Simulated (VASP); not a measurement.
# CoO (R-3m) in VASP: relaxation of cell and atoms with PBEsol

Aim: the relaxation of cell and atoms of CoO with PBEsol.

All numbers are computed with VASP 6.6.1; they aren't measurements. Logs are shortened: lines on timing, memory, paths and dates and some standing lists are left out, and cuts for length are marked.

### Step 1. The cell of the first run

It takes space group R-3m (No. 166, trigonal). The conventional cell has a = 3.091 Å, b = 3.091 Å, c = 6.895 Å, α = 90.00°, β = 90.00°, γ = 120.00°. Co (site symmetry -3m) has 6 O at 2.12 Å and 12 Co at 2.91 to 3.09 Å within 3.1 Å. Within 3.1 Å of O (site symmetry -3m) lie 6 Co at 2.12 Å and 12 O at 2.91 to 3.09 Å.

### Step 2. Relaxation of cell and atoms, PBEsol, collinear spin, ferromagnetic start

Input file INCAR:

```
PREC = Accurate
ENCUT = 600
EDIFF = 1E-6
ISMEAR = 0
SIGMA = 0.1
LREAL = F
LASPH = T
NELM = 150
ALGO = Normal
ISIF = 3
LWAVE = F
LCHARG = F
ISPIN = 2
MAGMOM = 2.7 0.34
LORBIT = 11
LMAXMIX = 4
GGA = PS
IBRION = 2
NSW = 70
EDIFFG = -0.005
KPAR = 4
```

Input file KPOINTS:

```
regular mesh
0
Gamma
  18 18 18
```

Input file POSCAR:

```
CoO
1.0
    1.5453428135      0.8922040894      2.2984950552
   -1.5453428135      0.8922040894      2.2984950552
    0.0000000000     -1.7844081787      2.2984950552
Co O
1 1
Direct
    0.0000000000      0.0000000000      0.0000000000
    0.5000000000      0.5000000000      0.5000000000
```

Potentials or basis: VASP PAW PBE potentials, release 64 (Co, O).

The run is started by

```console
cat potpaw_PBE.64/Co/POTCAR potpaw_PBE.64/O/POTCAR > POTCAR
mpirun -np 4 vasp_std > vasp.out
```

OUTCAR:

```text
PREC = Accurate
   ENCUT = 600
   EDIFF = 1E-6
   ISMEAR = 0
   LREAL = F
   LASPH = T
   NELM = 150
   ISIF = 3
   ISPIN = 2
   LORBIT = 11
   GGA = PS
   IBRION = 2
   NSW = 70
   EDIFFG = -0.005

 ion  position               nearest neighbor table
   1  0.000  0.000  0.000-   2 2.12   2 2.12   2 2.12   2 2.12   2 2.12   2 2.12
   2  0.500  0.500  0.500-   1 2.12   1 2.12   1 2.12   1 2.12   1 2.12   1 2.12

  LATTYP: Found a trigonal (rhomboedric) cell.
 ALAT       =     2.9098439936
 COS(alpha) =     0.4359205762

  Lattice vectors:

 A1 = (   1.5453428135,   0.8922040894,   2.2984950552)
 A2 = (  -1.5453428135,   0.8922040894,   2.2984950552)
 A3 = (   0.0000000000,  -1.7844081787,   2.2984950552)

Analysis of symmetry for initial positions (statically):
=====================================================================
 Subroutine PRICEL returns:
 Original cell was already a primitive cell.

 Routine SETGRP: Setting up the symmetry group for a
 trigonal (rhombohedral) supercell.

 Subroutine GETGRP returns: Found 12 space group operations
 (whereof 12 operations were pure point group operations)
 out of a pool of 12 trial point group operations.

The static configuration has the point symmetry D_3d.

Analysis of symmetry for dynamics (positions and initial velocities):
=====================================================================
 Subroutine PRICEL returns:
 Original cell was already a primitive cell.

 Routine SETGRP: Setting up the symmetry group for a
 trigonal (rhombohedral) supercell.

 Subroutine GETGRP returns: Found 12 space group operations
 (whereof 12 operations were pure point group operations)
 out of a pool of 12 trial point group operations.

The dynamic configuration has the point symmetry D_3d.

Analysis of structural, dynamic, and magnetic symmetry:
=====================================================================
 Subroutine PRICEL returns:
 Original cell was already a primitive cell.

 Routine SETGRP: Setting up the symmetry group for a
 trigonal (rhombohedral) supercell.

 Subroutine GETGRP returns: Found 12 space group operations
 (whereof 12 operations were pure point group operations)
 out of a pool of 12 trial point group operations.

The overall configuration has the point symmetry D_3d.

 Subroutine INISYM returns: Found 12 space group operations
 (whereof 12 operations are pure point group operations),
 and found     1 'primitive' translations

----------------------------------------------------------------------------------------

                                     Primitive cell

  volume of cell :      19.0145

  direct lattice vectors                    reciprocal lattice vectors
     1.545342814  0.892204089  2.298495055     0.323552804  0.186803298  0.145022428
    -1.545342814  0.892204089  2.298495055    -0.323552804  0.186803298  0.145022428
     0.000000000 -1.784408179  2.298495055     0.000000000 -0.373606597  0.145022428

  length of vectors
     2.909843994  2.909843994  2.909843994     0.400766009  0.400766009  0.400766009

  position of ions in fractional coordinates (direct lattice)
     0.000000000  0.000000000  0.000000000
     0.500000000  0.500000000  0.500000000

  ion indices of the primitive-cell ions
   primitive index   ion index
                 1           1
                 2           2

----------------------------------------------------------------------------------------

 KPOINTS: regular mesh

Automatic generation of k-mesh.
 Grid dimensions read from file:
 generate k-points for:   18   18   18

 Generating k-lattice:

  Cartesian coordinates                     Fractional coordinates (reciprocal lattice)
     0.017975156  0.010377961  0.008056802     0.055555556 -0.000000000  0.000000000
    -0.017975156  0.010377961  0.008056802    -0.000000000  0.055555556  0.000000000
     0.000000000 -0.020755922  0.008056802     0.000000000  0.000000000  0.055555556

  Length of vectors
     0.022264778  0.022264778  0.022264778

  Shift w.r.t. Gamma in fractional coordinates (k-lattice)
     0.000000000  0.000000000  0.000000000

 Subroutine IBZKPT returns following result:
 ===========================================

 Found    580 irreducible k-points:

 Following reciprocal coordinates:
            Coordinates               Weight
  0.000000  0.000000  0.000000      1.000000
  0.055556  0.000000  0.000000      6.000000
  0.111111  0.000000  0.000000      6.000000
  0.166667  0.000000  0.000000      6.000000
  0.222222  0.000000  0.000000      6.000000
  0.277778  0.000000  0.000000      6.000000
[... 16 lines left out ...]
 -0.277778  0.055556 -0.000000     12.000000
 -0.222222  0.055556  0.000000     12.000000
 [... further k-points ...]
   k-points           NKPTS =    580   k-points in BZ     NKDIM =    580   number of bands    NBANDS=     13
   number of dos      NEDOS =    301   number of ions     NIONS =      2
   total plane-waves  NPLWV =  13824
   dimension x,y,z NGX =    24 NGY =   24 NGZ =   24
   dimension x,y,z NGXF=    48 NGYF=   48 NGZF=   48
   ions per type =               1   1
   NGX,Y,Z   is equivalent  to a cutoff of  13.71, 13.71, 13.71 a.u.
   NGXF,Y,Z  is equivalent  to a cutoff of  27.42, 27.42, 27.42 a.u.
 SYSTEM =  unknown system
   PREC   = accura    normal or accurate (medium, high low for compatibility)
   ISTART =      0    job   : 0-new  1-cont  2-samecut
   ICHARG =      2    charge: 1-file 2-atom 10-const
   ISPIN  =      2    spin polarized calculation?
   LNONCOLLINEAR =      F non collinear calculations
   LSORBIT =      F    spin-orbit coupling
   LASPH  =      T    aspherical Exc in radial PAW
   ENCUT  =  600.0 eV  44.10 Ry    6.64 a.u.   5.81  5.81  5.81*2*pi/ulx,y,z
   NELM   =    150;   NELMIN=  2; NELMDL= -5     # of ELM steps
   EDIFF  = 0.1E-05   stopping-criterion for ELM
   LREAL  =      F    real-space projection
   EDIFFG = -.5E-02   stopping-criterion for IOM
   NSW    =     70    number of steps for IOM
   IBRION =      2    ionic relax: 0-MD 1-quasi-New 2-CG
   NFREE  =      1    steps in history (QN), initial steepest desc. (CG)
   ISIF   =      3    stress and relaxation
   ISYM   =      2    0-nonsym 1-usesym 2-fastsym
   POTIM  = 0.5000    time-step for ionic-motion
   TEBEG  =    0.0;   TEEND  =   0.0 temperature during run
   PSTRESS=    0.0 pullay stress
   NELECT =      15.0000    total number of electrons
   NUPDOWN=      -1.0000    fix difference up-down
   EMIN   =  10.00;   EMAX   =-10.00  energy-range for DOS
   EFERMI =   0.00;   METHOD = LEGACY
   ISMEAR =     0;   SIGMA  =   0.10  broadening in eV -4-tet -1-fermi 0-gaus
   EFERMI_NEDOS =   21; number of points for ismear=-14 and -15
   IALGO  =     38    algorithm
   IMIX   =      4    mixing-type and parameters
     AMIX     =   0.40;   BMIX     =  1.00
     AMIX_MAG =   1.60;   BMIX_MAG =  1.00
  volume/ion in A,a.u.               =       9.51        64.16
  Fermi-wavevector in a.u.,A,eV,Ry     =   1.512669  2.858530 31.132417  2.288168
  Thomas-Fermi vector in A             =   2.622563
   LORBIT       =     11    0 simple, 1 ext, 2 COOP (PROOUT), +10 PAW based schemes
   GGA     = PS    functional components
   LHFCALC =     F    Hartree Fock is set to
   AEXX    =    0.0000 exact exchange contribution
   IVDW    =     0    specifies the selected vdW correction
   LEPSILON=     F    determine dielectric tensor
   LRPA    =     F    only Hartree local field effects (RPA)
 conjugate gradient relaxation of ions
 spin polarized calculation
 Gauss-broadening in eV      SIGMA  =   0.10
  energy-cutoff  :      600.00
  volume of cell :       19.01
 maximum number of plane-waves:       651
   NGX = 11   NGY = 11   NGZ = 11

--------------------------------------- Ionic step        1  -------------------------------------------

 number of electron      15.0000001 magnetization       2.8854432

 Free energy of the ion-electron system (eV)
  ---------------------------------------------------
  ext. energy  EPLUGINS =         0.00000000
  ---------------------------------------------------
  free energy    TOTEN  =       -13.97981427 eV

  energy without entropy =      -13.96327714  energy(sigma->0) =      -13.97154570

------------------------ aborting loop because EDIFF is reached ----------------------------------------

  FORCE on cell =-STRESS in cart. coord.  units (eV):
  Direction    XX          YY          ZZ          XY          YZ          ZX
  --------------------------------------------------------------------------------------
  -------------------------------------------------------------------------------------
  Total       -1.2080054     -1.2080054     -1.1348820      0.0000000     -0.0000000      0.0000000
  in kB     -101.7877670   -101.7877670    -95.6263164      0.0000000     -0.0000000      0.0000000
  external PRESSURE =     -99.7339501 kB  Pullay stress =       0.0000000 kB
[... 201 lines left out ...]
  energy  without entropy=      -14.0019809902  energy(sigma->0) =      -14.00988059

--------------------------------------- Ionic step        7  -------------------------------------------

 number of electron      15.0000001 magnetization       2.6464012

 Free energy of the ion-electron system (eV)
  ---------------------------------------------------
  ext. energy  EPLUGINS =         0.00000000
  ---------------------------------------------------
  free energy    TOTEN  =       -14.01838619 eV

  energy without entropy =      -14.00217703  energy(sigma->0) =      -14.01028161

 E-fermi :   8.9462     XC(G=0): -13.1503

 val. band max:        8.9447571279   @ k =   0.3889   0.3333  -0.0000
 cond. band min:       8.9464741751   @ k =   0.4444   0.3333   0.0556
 fundamental gap:      0.0017170472
 Fermi energy:         8.9461718958

 spin component 1

 k-point     1 :       0.0000    0.0000    0.0000
  band No.  band energies     occupation
      1     -11.9960      1.00000
      2       5.2142      1.00000
      3       5.2142      1.00000
      4       5.5054      1.00000
      5       5.5054      1.00000
      6       5.8353      1.00000
      7       5.8353      1.00000
      8       5.8920      1.00000
      9       6.1570      1.00000
     10      10.3110      0.00000
     11      25.7189      0.00000
     12      26.5795      0.00000
     13      26.5795      0.00000
[... 353 lines left out ...]
 k-point    24 :      -0.2222    0.0556    0.0000
  band No.  band energies     occupation
      1     -11.3857      1.00000
      2       2.1100      1.00000
      3       3.2804      1.00000
      4       3.7546      1.00000
      5       6.0593      1.00000
      6       6.3304      1.00000
      7       6.5779      1.00000
      8       7.6547      1.00000
      9       8.2598      1.00000
     10      12.9550      0.00000
     11      20.7525      0.00000
     12      24.3785      0.00000
     13      26.6927      0.00000

 [... further k-points ...]

 spin component 2

 k-point     1 :       0.0000    0.0000    0.0000
  band No.  band energies     occupation
      1     -11.5497      1.00000
      2       5.6990      1.00000
      3       5.6990      1.00000
      4       6.4544      1.00000
      5       7.4081      1.00000
      6       7.4081      1.00000
      7       7.9410      1.00000
      8       8.7042      0.99969
      9       8.7042      0.99969
     10      10.8667      0.00000
     11      25.7196      0.00000
     12      27.1437      0.00000
     13      27.1437      0.00000
[... 397 lines left out ...]
  FREE ENERGIE OF THE ION-ELECTRON SYSTEM (eV)
  ---------------------------------------------------
  free  energy   TOTEN  =       -14.0183861925 eV

  energy  without entropy=      -14.0021770250  energy(sigma->0) =      -14.01028161

 reached required accuracy - stopping structural energy minimisation

 total charge

# of ion       s       p       d       tot
------------------------------------------
    1        0.321   0.415   7.221   7.957
    2        1.550   3.427   0.000   4.977
--------------------------------------------------
tot          1.871   3.842   7.221  12.934

 magnetization (x)

# of ion       s       p       d       tot
------------------------------------------
    1        0.019   0.019   2.310   2.348
    2        0.030   0.224   0.000   0.255
--------------------------------------------------
tot          0.050   0.244   2.310   2.603
```

Run time: 13 min. Hardware: 4 MPI ranks of Oxide Virtual Turin-like, shared host; peak memory 0.37 GiB.

Results:

```
Free energy                                           : -14.0184 eV
Relaxed volume                                        : 8.90 Å³/atom
Relaxed cell                                          : a = 2.828 Å, b = 2.828 Å, c = 2.828 Å, α = 65.17°, β = 65.17°, γ = 65.17°
Space group after relaxing (to 0.1 Å)                 : R-3m (No. 166)
Energy gained by relaxing                             : 19.3 meV/atom
Ionic steps                                           : 7
Pressure after relaxing                               : 0.0 GPa
Net moment                                            : 2.65 μB per cell
Site moments                                          : Co +2.35; O +0.26 μB
Valence electrons inside the program's atomic spheres : Co 7.96; O 4.98
```

The path:
| step | energy change (eV) | largest force (eV/Å) | pressure (GPa) | volume (Å³) |
| --- | --- | --- | --- | --- |
| 1 | 0.0000 | 0.0000 | -9.97 | 19.01 |
| 2 | -0.0312 | 0.0000 | 4.38 | 17.43 |
| 3 | -0.0371 | 0.0000 | -0.02 | 17.86 |
| 4 | -0.0375 | 0.0000 | -0.04 | 17.86 |
| 5 | -0.0384 | 0.0000 | 0.09 | 17.83 |
| 6 | -0.0380 | 0.0000 | 0.01 | 17.76 |
| 7 | -0.0386 | 0.0000 | 0.00 | 17.80 |

Final structure:
```yaml
crystal:
  lattice:
    - [1.52327, 0.87946, 2.21487]
    - [-1.52327, 0.87946, 2.21487]
    - [0.00000, -1.75892, 2.21487]
  atoms:
    - { symbol: Co, position: [0.00000, 0.00000, 0.00000] }
    - { symbol: O, position: [0.50000, 0.50000, 0.50000] }
```

Caveat: the PAW data sets were made with another functional, which shifts forces and pressure a little; a cell with one magnetic atom can't hold antiferromagnetic order, which such compounds often take; semilocal functionals often make such compounds metallic where correlation or magnetic order opens a gap, which also shifts bond lengths.
